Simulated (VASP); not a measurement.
# Mo in VASP: relaxation of the atoms with RPBE

Aim: the relaxation of the atoms of Mo with RPBE.

Program: VASP 6.6.1. These are calculated values, not measurements. Logs are shortened: lines on timing, memory, paths and dates and some standing lists are left out, and cuts for length are marked.

**1. The cell of the first run**

The cell holds a slab with vacuum, 10 atoms: a = 4.490 Å, b = 4.490 Å, c = 23.349 Å, α = 90.00°, β = 90.00°, γ = 90.00°.

**2. Relaxation of the atoms, RPBE**

Contents of INCAR:

```
PREC = Accurate ; ENCUT = 520
EDIFF = 1E-7 ; ISMEAR = 0
SIGMA = 0.1 ; LREAL = False
LASPH = True ; NELM = 80
ALGO = Normal ; ISIF = 2
LWAVE = False ; LCHARG = False
LDIPOL = True ; IDIPOL = 3
DIPOL = 0.5 0.5 0.500 ; GGA = RP
IBRION = 2 ; NSW = 90
EDIFFG = -0.03 ; KPAR = 4
```

Contents of KPOINTS:

```
regular mesh
0
Gamma
  7 7 1
```

Contents of POSCAR:

```
Mo
1.0
    4.4897080658      0.0000000000      0.0000000000
    0.0000000000      4.4897080658      0.0000000000
    0.0000000000      0.0000000000     23.3494060378
Mo
10
Selective dynamics
Direct
    0.0000000000      0.5000000000      0.3640349560  F F F
    0.5000000000      0.0000000000      0.3640349560  F F F
    0.0000000000      0.0000000000      0.4320174780  F F F
    0.5000000000      0.5000000000      0.4320174780  F F F
    0.0000000000      0.5000000000      0.5000000000  T T T
    0.5000000000      0.0000000000      0.5000000000  T T T
    0.0000000000      0.0000000000      0.5679825220  T T T
    0.5000000000      0.5000000000      0.5679825220  T T T
    0.0000000000      0.5000000000      0.6359650440  T T T
    0.5000000000      0.0000000000      0.6359650440  T T T
```

Potentials or basis: VASP PAW PBE potentials, release 64 (Mo_sv).

Launch:

```
$ cat potpaw_PBE.64/Mo_sv/POTCAR > POTCAR
$ mpirun -np 4 vasp_std > vasp.out
```

OUTCAR:

```text
PREC = Accurate
   ENCUT = 520
   EDIFF = 1E-7
   ISMEAR = 0
   LREAL = False
   LASPH = True
   NELM = 80
   ISIF = 2
   GGA = RP
   IBRION = 2
   NSW = 90
   EDIFFG = -0.03

 ion  position               nearest neighbor table
   1  0.000  0.500  0.364-   3 2.75   4 2.75   3 2.75   4 2.75   2 3.17   2 3.17   2 3.17   2 3.17
                             5 3.17
   2  0.500  0.000  0.364-   3 2.75   4 2.75   4 2.75   3 2.75   1 3.17   1 3.17   1 3.17   1 3.17
                             6 3.17
   3  0.000  0.000  0.432-   1 2.75   2 2.75   5 2.75   6 2.75   1 2.75   5 2.75   2 2.75   6 2.75
                             4 3.17   4 3.17   4 3.17   4 3.17   7 3.17
   4  0.500  0.500  0.432-   1 2.75   2 2.75   5 2.75   6 2.75   2 2.75   6 2.75   1 2.75   5 2.75
                             3 3.17   3 3.17   3 3.17   3 3.17   8 3.17
   5  0.000  0.500  0.500-   3 2.75   4 2.75   7 2.75   8 2.75   3 2.75   7 2.75   4 2.75   8 2.75
                             6 3.17   6 3.17   6 3.17   6 3.17   9 3.17   1 3.17
   6  0.500  0.000  0.500-   3 2.75   4 2.75   7 2.75   8 2.75   4 2.75   8 2.75   3 2.75   7 2.75
                             5 3.17   5 3.17   5 3.17   5 3.17  10 3.17   2 3.17
   7  0.000  0.000  0.568-   5 2.75   6 2.75   9 2.75  10 2.75   5 2.75   9 2.75   6 2.75  10 2.75
                             8 3.17   8 3.17   8 3.17   8 3.17   3 3.17
   8  0.500  0.500  0.568-   5 2.75   6 2.75   9 2.75  10 2.75   6 2.75  10 2.75   5 2.75   9 2.75
                             7 3.17   7 3.17   7 3.17   7 3.17   4 3.17
   9  0.000  0.500  0.636-   7 2.75   8 2.75   7 2.75   8 2.75  10 3.17  10 3.17  10 3.17  10 3.17
                             5 3.17
  10  0.500  0.000  0.636-   7 2.75   8 2.75   8 2.75   7 2.75   9 3.17   9 3.17   9 3.17   9 3.17
                             6 3.17
[... 7 lines left out ...]
 A1 = (   4.4897080658,   0.0000000000,   0.0000000000)
 A2 = (   0.0000000000,   4.4897080658,   0.0000000000)
 A3 = (   0.0000000000,   0.0000000000,  23.3494060378)

Analysis of symmetry for initial positions (statically):
=====================================================================
 Subroutine PRICEL returns following result:

  LATTYP: Found a simple tetragonal cell.
 ALAT       =     3.1747030189
 C/A-ratio  =     7.3548315855
[... 12 lines left out ...]
 Subroutine GETGRP returns: Found 16 space group operations
 (whereof 16 operations were pure point group operations)
 out of a pool of 16 trial point group operations.

The static configuration has the point symmetry D_4h.

Analysis of symmetry for dynamics (positions and initial velocities):
=====================================================================
 Subroutine PRICEL returns following result:

  LATTYP: Found a simple tetragonal cell.
 ALAT       =     3.1747030189
 C/A-ratio  =     7.3548315855
[... 12 lines left out ...]
 Subroutine GETGRP returns: Found 16 space group operations
 (whereof 16 operations were pure point group operations)
 out of a pool of 16 trial point group operations.

The dynamic configuration has the point symmetry D_4h.

Analysis of constrained symmetry for selective dynamics:
=====================================================================
 Subroutine PRICEL returns following result:

  LATTYP: Found a simple tetragonal cell.
 ALAT       =     3.1747030189
 C/A-ratio  =     7.3548315855
[... 12 lines left out ...]
 Subroutine GETGRP returns: Found  8 space group operations
 (whereof  8 operations were pure point group operations)
 out of a pool of 16 trial point group operations.

The constrained configuration has the point symmetry C_4v.

 Subroutine INISYM returns: Found  8 space group operations
 (whereof  8 operations are pure point group operations),
 and found     2 'primitive' translations

----------------------------------------------------------------------------------------

                                     Primitive cell

  volume of cell :     235.3326

  direct lattice vectors                    reciprocal lattice vectors
     2.244854033 -2.244854033  0.000000000     0.222731631 -0.222731631  0.000000000
     2.244854033  2.244854033  0.000000000     0.222731631  0.222731631  0.000000000
     0.000000000  0.000000000 23.349406038     0.000000000  0.000000000  0.042827642

  length of vectors
     3.174703019  3.174703019 23.349406038     0.314990093  0.314990093  0.042827642

  position of ions in fractional coordinates (direct lattice)
     0.500000000  0.500000000  0.364034956
     0.000000000  0.000000000  0.432017478
     0.500000000  0.500000000  0.500000000
     0.000000000  0.000000000  0.567982522
     0.500000000  0.500000000  0.635965044

  ion indices of the primitive-cell ions
   primitive index   ion index
                 1           1
                 2           3
                 3           5
                 4           7
                 5           9

----------------------------------------------------------------------------------------

 KPOINTS: regular mesh

Automatic generation of k-mesh.
 Grid dimensions read from file:
 generate k-points for:    7    7    1

 Generating k-lattice:

  Cartesian coordinates                     Fractional coordinates (reciprocal lattice)
     0.031818804  0.000000000  0.000000000     0.142857143  0.000000000  0.000000000
     0.000000000  0.031818804  0.000000000     0.000000000  0.142857143  0.000000000
     0.000000000  0.000000000  0.042827642     0.000000000  0.000000000  1.000000000

  Length of vectors
     0.031818804  0.031818804  0.042827642

  Shift w.r.t. Gamma in fractional coordinates (k-lattice)
     0.000000000  0.000000000  0.000000000

 Subroutine IBZKPT returns following result:
 ===========================================

 Found     10 irreducible k-points:

 Following reciprocal coordinates:
            Coordinates               Weight
  0.000000  0.000000  0.000000      1.000000
  0.142857  0.000000  0.000000      4.000000
  0.285714  0.000000  0.000000      4.000000
  0.428571  0.000000  0.000000      4.000000
  0.142857  0.142857  0.000000      4.000000
  0.285714  0.142857  0.000000      8.000000
  0.428571  0.142857  0.000000      8.000000
  0.285714  0.285714  0.000000      4.000000
  0.428571  0.285714  0.000000      8.000000
  0.428571  0.428571  0.000000      4.000000
   k-points           NKPTS =     10   k-points in BZ     NKDIM =     10   number of bands    NBANDS=     84
   number of dos      NEDOS =    301   number of ions     NIONS =     10
   total plane-waves  NPLWV = 233280
   dimension x,y,z NGX =    36 NGY =   36 NGZ =  180
   dimension x,y,z NGXF=    72 NGYF=   72 NGZF=  360
   ions per type =              10
   NGX,Y,Z   is equivalent  to a cutoff of  13.33, 13.33, 12.82 a.u.
   NGXF,Y,Z  is equivalent  to a cutoff of  26.66, 26.66, 25.63 a.u.
 SYSTEM =  unknown system
   PREC   = accura    normal or accurate (medium, high low for compatibility)
   ISTART =      0    job   : 0-new  1-cont  2-samecut
   ICHARG =      2    charge: 1-file 2-atom 10-const
   ISPIN  =      1    spin polarized calculation?
   LNONCOLLINEAR =      F non collinear calculations
   LSORBIT =      F    spin-orbit coupling
   LASPH  =      T    aspherical Exc in radial PAW
   ENCUT  =  520.0 eV  38.22 Ry    6.18 a.u.   8.35  8.35 43.41*2*pi/ulx,y,z
   NELM   =     80;   NELMIN=  2; NELMDL= -5     # of ELM steps
   EDIFF  = 0.1E-06   stopping-criterion for ELM
   LREAL  =      F    real-space projection
   EDIFFG = -.3E-01   stopping-criterion for IOM
   NSW    =     90    number of steps for IOM
   IBRION =      2    ionic relax: 0-MD 1-quasi-New 2-CG
   NFREE  =      1    steps in history (QN), initial steepest desc. (CG)
   ISIF   =      2    stress and relaxation
   ISYM   =      2    0-nonsym 1-usesym 2-fastsym
   POTIM  = 0.5000    time-step for ionic-motion
   TEBEG  =    0.0;   TEEND  =   0.0 temperature during run
   PSTRESS=    0.0 pullay stress
   NELECT =     140.0000    total number of electrons
   NUPDOWN=      -1.0000    fix difference up-down
   EMIN   =  10.00;   EMAX   =-10.00  energy-range for DOS
   EFERMI =   0.00;   METHOD = LEGACY
   ISMEAR =     0;   SIGMA  =   0.10  broadening in eV -4-tet -1-fermi 0-gaus
   EFERMI_NEDOS =   21; number of points for ismear=-14 and -15
   IALGO  =     38    algorithm
   IMIX   =      4    mixing-type and parameters
     AMIX     =   0.40;   BMIX     =  1.00
     AMIX_MAG =   1.60;   BMIX_MAG =  1.00
  volume/ion in A,a.u.               =      47.07       317.62
  Fermi-wavevector in a.u.,A,eV,Ry     =   1.092815  2.065122 16.248698  1.194246
  Thomas-Fermi vector in A             =   2.229088
   LORBIT       =      0    0 simple, 1 ext, 2 COOP (PROOUT), +10 PAW based schemes
   GGA     = RP    functional components
   LHFCALC =     F    Hartree Fock is set to
   AEXX    =    0.0000 exact exchange contribution
   IVDW    =     0    specifies the selected vdW correction
   LEPSILON=     F    determine dielectric tensor
   LRPA    =     F    only Hartree local field effects (RPA)
 conjugate gradient relaxation of ions
 non-spin polarized calculation
 Gauss-broadening in eV      SIGMA  =   0.10
  energy-cutoff  :      520.00
  volume of cell :      470.67
 maximum number of plane-waves:     12731
 NGX is ok and might be reduce to    36

--------------------------------------- Ionic step        1  -------------------------------------------

 number of electron     140.0000018 magnetization

 Free energy of the ion-electron system (eV)
  ---------------------------------------------------
  ext. energy  EPLUGINS =         0.00000000
  ---------------------------------------------------
  free energy    TOTEN  =       -95.27377072 eV

  energy without entropy =      -95.16981989  energy(sigma->0) =      -95.22179531

------------------------ aborting loop because EDIFF is reached ----------------------------------------

  FORCE on cell =-STRESS in cart. coord.  units (eV):
  Direction    XX          YY          ZZ          XY          YZ          ZX
  --------------------------------------------------------------------------------------
  -------------------------------------------------------------------------------------
  Total      -14.1926225    -14.1926225     -9.6364888      0.0000000      0.0000000     -0.0000000
  in kB      -48.3126870    -48.3126870    -32.8032867      0.0000000      0.0000000     -0.0000000
  external PRESSURE =     -43.1428869 kB  Pullay stress =       0.0000000 kB
[... 113 lines left out ...]
  FREE ENERGIE OF THE ION-ELECTRON SYSTEM (eV)
  ---------------------------------------------------
  free  energy   TOTEN  =       -95.5988990522 eV

  energy  without entropy=      -95.5230574695  energy(sigma->0) =      -95.56097826

 vacuum level on the upper side and lower side of the slab       (xc-potential included)        -0.051         0.047

[... ionic steps 4 to 8 ...]

--------------------------------------- Ionic step        9  -------------------------------------------

 number of electron     140.0000019 magnetization

------------------------ aborting loop because EDIFF is reached ----------------------------------------
[... 77 lines left out ...]
  FREE ENERGIE OF THE ION-ELECTRON SYSTEM (eV)
  ---------------------------------------------------
  free  energy   TOTEN  =       -95.6293652243 eV

  energy  without entropy=      -95.5500034537  energy(sigma->0) =      -95.58968434

 dipolmoment           0.000000      0.000000      0.021572 electrons x Angstroem

--------------------------------------- Ionic step       11  -------------------------------------------

 number of electron     140.0000019 magnetization

 dipolmoment           0.000000      0.000000     -0.011161 electrons x Angstroem

 Free energy of the ion-electron system (eV)
  ---------------------------------------------------
  ext. energy  EPLUGINS =         0.00000000
  ---------------------------------------------------
  free energy    TOTEN  =       -95.63296634 eV

  energy without entropy =      -95.55413104  energy(sigma->0) =      -95.59354869

 E-fermi :   1.7561     XC(G=0):  -5.4638

 val. band max:        1.7169308565   @ k =   0.4286   0.1429   0.0000
 cond. band min:       1.7629906449   @ k =   0.0000   0.0000   0.0000
 fundamental gap:      0.0460597884
 Fermi energy:         1.7561302741

 k-point     1 :       0.0000    0.0000    0.0000
  band No.  band energies     occupation
      1     -59.4741      2.00000
      2     -59.3453      2.00000
      3     -59.2619      2.00000
      4     -59.1909      2.00000
      5     -59.1890      2.00000
      6     -59.1311      2.00000
[... 839 lines left out ...]
     81       3.3849      0.00000
     82       3.4345      0.00000
 [bands above 82 left out]

------------------------ aborting loop because EDIFF is reached ----------------------------------------

 vacuum level on the upper side and lower side of the slab       (xc-potential included)        -0.177        -0.054

  FORCE on cell =-STRESS in cart. coord.  units (eV):
  Direction    XX          YY          ZZ          XY          YZ          ZX
  --------------------------------------------------------------------------------------
  -------------------------------------------------------------------------------------
  Total       -9.5121754     -9.5121754     -3.5181825      0.0000000     -0.0000000      0.0000000
  in kB      -32.3801153    -32.3801153    -11.9761412      0.0000000     -0.0000000      0.0000000
  external PRESSURE =     -25.5787906 kB  Pullay stress =       0.0000000 kB
[... 25 lines left out ...]
  FREE ENERGIE OF THE ION-ELECTRON SYSTEM (eV)
  ---------------------------------------------------
  free  energy   TOTEN  =       -95.6329663443 eV

  energy  without entropy=      -95.5541310437  energy(sigma->0) =      -95.59354869

 reached required accuracy - stopping structural energy minimisation

 vacuum level on the upper side and lower side of the slab         5.334         5.465
```

Run time: 56 min. Hardware: 4 MPI ranks of Intel Xeon Platinum 8488C (Sapphire Rapids), shared host; peak memory 0.72 GiB.

Results:

| Item | Value |
| --- | --- |
| Free energy | -95.6330 eV |
| Energy gained by relaxing | 35.9 meV/atom |
| Ionic steps | 11 |
| Band gap on the k mesh | zero (bands 70 and 71 overlap by 0.47 eV) |

Step by step:
| step | energy change (eV) | largest force on free atoms (eV/Å) | pressure (GPa) |
| --- | --- | --- | --- |
| 1 | 0.0000 | 1.3961 | -4.31 |
| 2 | -0.2743 | 0.8316 | -3.74 |
| 3 | -0.3251 | 0.3207 | -3.25 |
| 4 | -0.3264 | 0.1922 | -3.33 |
| 5 | -0.3263 | 0.2308 | -3.31 |
| 6 | -0.3351 | 0.2217 | -3.19 |
| 7 | -0.3528 | 0.1902 | -2.82 |
| 8 | -0.3475 | 0.2581 | -2.04 |
| 9 | -0.3574 | 0.1617 | -2.52 |
| 10 | -0.3556 | 0.2262 | -2.61 |
| 11 | -0.3592 | 0.0082 | -2.56 |

Final structure:
```
Mo
1.0
     4.48971    0.00000    0.00000
     0.00000    4.48971    0.00000
     0.00000    0.00000   23.34941
Mo
10
Direct
  0.00000 0.50000 0.36403
  0.50000 0.00000 0.36403
  0.00000 0.00000 0.43202
  0.50000 0.50000 0.43202
  0.00000 0.50000 0.49816
  0.50000 0.00000 0.49816
  0.00000 0.00000 0.56932
  0.50000 0.50000 0.56932
  0.00000 0.50000 0.62828
  0.50000 0.00000 0.62828
```

Caveat: the PAW data sets were made with another functional, which shifts forces and pressure a little.

The gap in the log of VASP goes by the Fermi energy; the results here count the filled bands.